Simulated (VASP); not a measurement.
Runs of VASP 6.6.1 on HfSi. The structure is that of space group Pm-3m (No. 221), or close to it. The cells are those of the table. 

```tsv
level	cell	k mesh	cutoff (eV)	gap on the mesh (eV)	pressure (GPa)
r2SCAN	a = 3.293 Å, 2 atoms	10 × 10 × 10	550	none	(a)
r2SCAN	a = 3.227 Å, 2 atoms	10 × 10 × 10	550	none	5.6
r2SCAN	a = 3.314 Å, 2 atoms	10 × 10 × 10	550	none	-5.1
PBE	a = 3.295 Å, 2 atoms	6 × 6 × 6	500	none	-1.6
r2SCAN	a = 3.285 Å, 2 atoms	10 × 10 × 10	550	none	(b)
```

Alike in all rows: task single point; potentials or basis VASP PAW PBE potentials, release 64 (Hf_pv, Si); no spin polarisation; smearing gaussian 0.05 eV.

Question: Fill in the values left out.

Answer: (a) -2.8; (b) -1.9.

Caveats: spin-orbit coupling is left out, which moves the levels of the heavy elements; the PAW data sets were made with another functional, which shifts forces and pressure a little (at least some runs); the cell stands under pressure (at least some runs); the cell stands under tension (at least some runs).

A k mesh can miss the band edges, and the runs leave out spin-orbit coupling on Hf.

A gap of «none» marks levels without a gap at the run's occupations.

Wall time of the runs with 2 atoms in the input: PBE single point, 8.9 s; r2SCAN single point (4 runs), 48 s to 2.8 min each. They ran on one MPI rank of Intel Xeon (Emerald Rapids) or Intel Xeon 8481C. Launch command: `mpirun -np 1 vasp_std > vasp.out`. The times give a sense of scale, and aren't a controlled comparison. The hosts were shared with other jobs, which can slow a run.
